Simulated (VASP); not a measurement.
# MnO2 (P4_2/mnm) in VASP: a series of runs, part 2 of 2

VASP 6.6.1.

### Step 3. Single point, PBE+U, collinear spin, antiferromagnetic start

Contents of POSCAR:

```
MnO2
1.0
    4.3631375000      0.0000000000      0.0000000000
    0.0000000000      4.3631375000      0.0000000000
    0.0000000000      0.0000000000      2.8681157500
Mn O
2 4
Direct
    0.0000000000      0.0000000000      0.0000000000
    0.5000000000      0.5000000000      0.5000000000
    0.3040000000      0.3040000000      0.0000000000
    0.6960000000      0.6960000000      0.0000000000
    0.8040000000      0.1960000000      0.5000000000
    0.1960000000      0.8040000000      0.5000000000
```

Contents of INCAR.step1:

```
  PREC = Accurate
  ENCUT = 520
  EDIFF = 1E-6
  ISMEAR = -1
  SIGMA = 0.1
  LREAL = F
  LASPH = T
  NELM = 200
  ALGO = Normal
  ISIF = 2
  LWAVE = F
  LCHARG = T
  ISPIN = 2
  MAGMOM = 3 -3 0 0 0 0
  LMAXMIX = 4
  LDAU = T
  LDAUTYPE = 2
  LDAUL = 2 -1
  LDAUU = 3.09 0
  LDAUJ = 0 0
  LDAUPRINT = 1
  GGA = PE
  NBANDS = 38
  GGA_COMPAT = F
  NEDOS = 2001
  LORBIT = 11
```

Contents of KPOINTS.step1:

```
Automatic mesh
0
Gamma
  4 4 6
  0 0 0.5
```

Contents of INCAR.step2:

```
  PREC = Accurate
  ENCUT = 520
  EDIFF = 1E-6
  ISMEAR = -5
  SIGMA = 0.1
  LREAL = F
  LASPH = T
  NELM = 200
  ALGO = Normal
  ISIF = 2
  LWAVE = F
  LCHARG = F
  ISPIN = 2
  MAGMOM = 3 -3 0 0 0 0
  LORBIT = 10
  LMAXMIX = 4
  LDAU = T
  LDAUTYPE = 2
  LDAUL = 2 -1
  LDAUU = 3.09 0
  LDAUJ = 0 0
  LDAUPRINT = 1
  GGA = PE
  NBANDS = 38
  NEDOS = 2001
  ICHARG = 11
  GGA_COMPAT = F
```

Contents of KPOINTS.step2:

```
regular mesh
0
Gamma
  6 6 9
```

Potentials or basis: VASP PAW PBE potentials, release 64 (Mn_pv, O).

Run with:

```
$ cat potpaw_PBE.64/Mn_pv/POTCAR potpaw_PBE.64/O/POTCAR > POTCAR
$ cp INCAR.step1 INCAR
$ cp KPOINTS.step1 KPOINTS
$ mpirun -np 1 vasp_std > vasp.out
$ cp INCAR.step2 INCAR
$ cp KPOINTS.step2 KPOINTS
$ mpirun -np 1 vasp_std > vasp.out
```

OUTCAR:

```text
PREC = Accurate
   ENCUT = 520
   EDIFF = 1E-6
   ISMEAR = -5
   LREAL = F
   LASPH = T
   NELM = 200
   ISIF = 2
   ISPIN = 2
   LORBIT = 10
   GGA = PE
   ICHARG = 11

 ion  position               nearest neighbor table
   1  0.000  0.000  0.000-   3 1.88   4 1.88   5 1.88   6 1.88   5 1.88   6 1.88
   2  0.500  0.500  0.500-   5 1.88   6 1.88   3 1.88   4 1.88   3 1.88   4 1.88
   3  0.304  0.304  0.000-   1 1.88   2 1.88   2 1.88
   4  0.696  0.696  0.000-   1 1.88   2 1.88   2 1.88
   5  0.804  0.196  0.500-   2 1.88   1 1.88   1 1.88
   6  0.196  0.804  0.500-   2 1.88   1 1.88   1 1.88

  LATTYP: Found a simple tetragonal cell.
 ALAT       =     4.3631375000
 C/A-ratio  =     0.6573516764

  Lattice vectors:

 A1 = (   4.3631375000,   0.0000000000,   0.0000000000)
 A2 = (   0.0000000000,   4.3631375000,   0.0000000000)
 A3 = (   0.0000000000,   0.0000000000,   2.8681157500)

Analysis of symmetry for initial positions (statically):
=====================================================================
 Subroutine PRICEL returns:
 Original cell was already a primitive cell.

 Routine SETGRP: Setting up the symmetry group for a
 simple tetragonal supercell.

 Subroutine GETGRP returns: Found 16 space group operations
 (whereof  8 operations were pure point group operations)
 out of a pool of 16 trial point group operations.

The static configuration has the point symmetry D_2h.
 The point group associated with its full space group is D_4h.

Analysis of symmetry for dynamics (positions and initial velocities):
=====================================================================
 Subroutine PRICEL returns:
 Original cell was already a primitive cell.

 Routine SETGRP: Setting up the symmetry group for a
 simple tetragonal supercell.

 Subroutine GETGRP returns: Found 16 space group operations
 (whereof  8 operations were pure point group operations)
 out of a pool of 16 trial point group operations.

The dynamic configuration has the point symmetry D_2h.
 The point group associated with its full space group is D_4h.

Analysis of structural, dynamic, and magnetic symmetry:
=====================================================================
 Subroutine PRICEL returns:
 Original cell was already a primitive cell.

 Routine SETGRP: Setting up the symmetry group for a
 simple tetragonal supercell.

 Subroutine GETGRP returns: Found 16 space group operations
 (whereof  8 operations were pure point group operations)
 out of a pool of 16 trial point group operations.

The overall configuration has the point symmetry D_2h.
 The point group associated with its full space group is D_4h.

 Subroutine INISYM returns: Found 16 space group operations
 (whereof  8 operations are pure point group operations),
 and found     1 'primitive' translations

[... 183 lines left out ...]

  0.2650  0.0000  0.1207  0.0000 -0.0000
  0.0000  0.2442  0.0000  0.1107  0.0000
  0.1207  0.0000  0.1528  0.0000 -0.0000
  0.0000  0.1107  0.0000  0.2442  0.0000
 -0.0000  0.0000 -0.0000  0.0000  0.1512

spin component  2

  0.6099  0.0000 -0.2142  0.0000  0.0000
  0.0000  0.7232  0.0000 -0.2387  0.0000
 -0.2142  0.0000  0.8255  0.0000 -0.0000
  0.0000 -0.2387  0.0000  0.7232  0.0000
  0.0000  0.0000 -0.0000  0.0000  0.9625

 occupancies and eigenvectors

  o =  0.0758  v = -0.5378  0.0000  0.8431 -0.0000  0.0000  0.0000  0.0000  0.0000  0.0000  0.0000      0.0000  0.0000  0.0000  0.0000  0.0000  0.0000  0.0000  0.0000  0.0000  0.0000
  o =  0.1335  v = -0.0000 -0.7071  0.0000  0.7071  0.0000  0.0000  0.0000  0.0000  0.0000  0.0000      0.0000  0.0000  0.0000  0.0000  0.0000  0.0000  0.0000  0.0000  0.0000  0.0000
  o =  0.1512  v =  0.0000  0.0000 -0.0000 -0.0000  1.0000  0.0000  0.0000  0.0000  0.0000  0.0000      0.0000  0.0000  0.0000  0.0000  0.0000  0.0000  0.0000  0.0000  0.0000  0.0000
  o =  0.3419  v = -0.8431 -0.0000 -0.5378 -0.0000  0.0000  0.0000  0.0000  0.0000  0.0000  0.0000      0.0000  0.0000  0.0000  0.0000  0.0000  0.0000  0.0000  0.0000  0.0000  0.0000
  o =  0.3549  v =  0.0000 -0.7071  0.0000 -0.7071  0.0000  0.0000  0.0000  0.0000  0.0000  0.0000      0.0000  0.0000  0.0000  0.0000  0.0000  0.0000  0.0000  0.0000  0.0000  0.0000
  o =  0.4779  v =  0.0000  0.0000  0.0000  0.0000  0.0000 -0.8514  0.0000 -0.5246  0.0000  0.0000      0.0000  0.0000  0.0000  0.0000  0.0000  0.0000  0.0000  0.0000  0.0000  0.0000
  o =  0.4845  v =  0.0000  0.0000  0.0000  0.0000  0.0000  0.0000 -0.7071  0.0000 -0.7071 -0.0000      0.0000  0.0000  0.0000  0.0000  0.0000  0.0000  0.0000  0.0000  0.0000  0.0000
  o =  0.9575  v =  0.0000  0.0000  0.0000  0.0000  0.0000 -0.5246  0.0000  0.8514  0.0000 -0.0000      0.0000  0.0000  0.0000  0.0000  0.0000  0.0000  0.0000  0.0000  0.0000  0.0000
  o =  0.9619  v =  0.0000  0.0000  0.0000  0.0000  0.0000  0.0000  0.7071  0.0000 -0.7071  0.0000      0.0000  0.0000  0.0000  0.0000  0.0000  0.0000  0.0000  0.0000  0.0000  0.0000
  o =  0.9625  v =  0.0000  0.0000  0.0000  0.0000  0.0000  0.0000 -0.0000  0.0000  0.0000  1.0000      0.0000  0.0000  0.0000  0.0000  0.0000  0.0000  0.0000  0.0000  0.0000  0.0000

 number of electron      50.0000048 magnetization       0.0000000

 Free energy of the ion-electron system (eV)
  ---------------------------------------------------
  ext. energy  EPLUGINS =         0.00000000
  ---------------------------------------------------
  free energy    TOTEN  =       -43.34973600 eV

  energy without entropy =      -43.34973600  energy(sigma->0) =      -43.34973600

 E-fermi :   5.3007     XC(G=0): -12.1220

 val. band max:        5.2780346751   @ k =   0.0000   0.0000   0.0000
 cond. band min:       5.7155752777   @ k =   0.0000   0.0000   0.0000
 fundamental gap:      0.4375406026
 Fermi energy:         5.3006820389

 spin component 1

 k-point     1 :       0.0000    0.0000    0.0000
  band No.  band energies     occupation
      1     -45.4630      1.00000
      2     -45.3962      1.00000
      3     -45.3339      1.00000
      4     -42.3313      1.00000
      5     -42.2491      1.00000
      6     -42.2447      1.00000
[... 1913 lines left out ...]
     36      19.9776      0.00000
     37      21.3815      0.00000

 [... further k-points ...]

 [bands above 37 left out]

------------------------ aborting loop because EDIFF is reached ----------------------------------------

  FORCE on cell =-STRESS in cart. coord.  units (eV):
  Direction    XX          YY          ZZ          XY          YZ          ZX
  --------------------------------------------------------------------------------------
  -------------------------------------------------------------------------------------
  Total        4.2763211      4.2763211      4.8017645      0.0000000      0.0000000      0.0000000
  in kB      125.4834407    125.4834407    140.9019376      0.0000000      0.0000000      0.0000000
  external PRESSURE =     130.6229397 kB  Pullay stress =       0.0000000 kB

 VOLUME and BASIS-vectors are now :
 -----------------------------------------------------------------------------
  energy-cutoff  :      520.00
  volume of cell :       54.60
      direct lattice vectors                 reciprocal lattice vectors
     4.363137500  0.000000000  0.000000000     0.229192869  0.000000000  0.000000000
     0.000000000  4.363137500  0.000000000     0.000000000  0.229192869  0.000000000
     0.000000000  0.000000000  2.868115750     0.000000000  0.000000000  0.348660963

 POSITION                                       TOTAL-FORCE (eV/Angst)
 -----------------------------------------------------------------------------------
      0.00000      0.00000      0.00000        -0.000000      0.000000      0.000000
      2.18157      2.18157      1.43406        -0.000000      0.000000      0.000000
      1.32639      1.32639      0.00000         0.043641      0.043641      0.000000
      3.03674      3.03674      0.00000        -0.043641     -0.043641     -0.000000
      3.50796      0.85517      1.43406         0.043641     -0.043641     -0.000000
      0.85517      3.50796      1.43406        -0.043641      0.043641      0.000000
 -----------------------------------------------------------------------------------
    total drift:                                0.000000     -0.000000     -0.000000

  FREE ENERGIE OF THE ION-ELECTRON SYSTEM (eV)
  ---------------------------------------------------
  free  energy   TOTEN  =       -43.3497360008 eV

  energy  without entropy=      -43.3497360008  energy(sigma->0) =      -43.34973600

 total charge

# of ion       s       p       d       tot
------------------------------------------
    1        0.366   6.492   4.866  11.724
    2        0.366   6.492   4.866  11.724
    3        1.568   3.491   0.000   5.060
    4        1.568   3.491   0.000   5.060
    5        1.568   3.491   0.000   5.060
    6        1.568   3.491   0.000   5.060
--------------------------------------------------
tot          7.005  26.948   9.733  43.686

 magnetization (x)

# of ion       s       p       d       tot
------------------------------------------
    1        0.015   0.026   2.786   2.827
    2       -0.015  -0.026  -2.786  -2.827
    3       -0.001  -0.018   0.000  -0.019
    4       -0.001  -0.018   0.000  -0.019
    5        0.001   0.018   0.000   0.019
    6        0.001   0.018   0.000   0.019
--------------------------------------------------
tot          0.000   0.000   0.000   0.000
```

Run time: 3.8 min. Hardware: 1 thread of Oxide Virtual Turin-like, shared host; peak memory 0.23 GiB.

What came out:

- Net moment: 0.00 μB per cell
- Site moments: Mn +2.83, -2.83; O -0.02, +0.02 (each value once) μB
- Valence electrons inside the program's atomic spheres: Mn 11.72; O 5.06

Eigenvalues of the final occupation matrices:
| site | spin | trace | eigenvalues |
| --- | --- | --- | --- |
| site 1 d | 1 | 3.84 | 0.48 0.48 0.96 0.96 0.96 |
| site 1 d | 2 | 1.06 | 0.08 0.13 0.15 0.34 0.35 |
| site 2 d | 1 | 1.06 | 0.08 0.13 0.15 0.34 0.35 |
| site 2 d | 2 | 3.84 | 0.48 0.48 0.96 0.96 0.96 |
